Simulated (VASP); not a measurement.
Runs of VASP 6.6.1 on PtSe2. The structure is that of space group P-3m1 (No. 164), or close to it. The cells are those of the table. 

```tsv
cell	gap on the mesh (eV)	pressure (GPa)	largest force (eV/Å)
a = 3.674, b = 3.674, c = 4.994 Å, angles 90.0, 90.0, 120.0°, 3 atoms	none	(a)	0.96
a = 3.821, b = 3.821, c = 5.194 Å, angles 90.0, 90.0, 120.0°, 3 atoms	none	-4.4	0.46
a = 3.773, b = 3.773, c = 5.129 Å, angles 90.0, 90.0, 120.0°, 3 atoms	none	-0.2	0.07
a = 3.622, b = 3.622, c = 4.923 Å, angles 90.0, 90.0, 120.0°, 3 atoms	none	19.9	1.62
a = 3.867, b = 3.867, c = 5.257 Å, angles 90.0, 90.0, 120.0°, 3 atoms	none	(b)	0.79
```

Alike in all rows: task single point; level r2SCAN; potentials or basis VASP PAW PBE potentials, release 64 (Pt, Se); no spin polarisation; k mesh 9 × 9 × 6; cutoff (eV) 520; smearing fermi-dirac 0.15 eV.

**Question.** Fill in the values left out.

**Answer.** (a) 11.6; (b) -7.7.

Caveats: the PAW data sets were made with another functional, which shifts forces and pressure a little; spin-orbit coupling is left out, which moves the levels of the heavy elements; the cell stands under tension (at least some runs); the cell stands under pressure (at least some runs); the stress differs along the axes, from 16 to 22 GPa (at least some runs).

A k mesh can miss the band edges, and the runs leave out spin-orbit coupling on Pt, Se.

A gap of «none» marks levels without a gap at the run's occupations.

Cost: 5 timed runs behind this (r2SCAN single point; inputs of 3 atoms) took 1.8 to 3.1 min of wall time each (median 3 min), on one MPI rank of Intel Xeon Platinum 8488C (Sapphire Rapids). Launch command: `mpirun -np 1 vasp_std > vasp.out`. The hosts were shared with other jobs, which can slow a run.
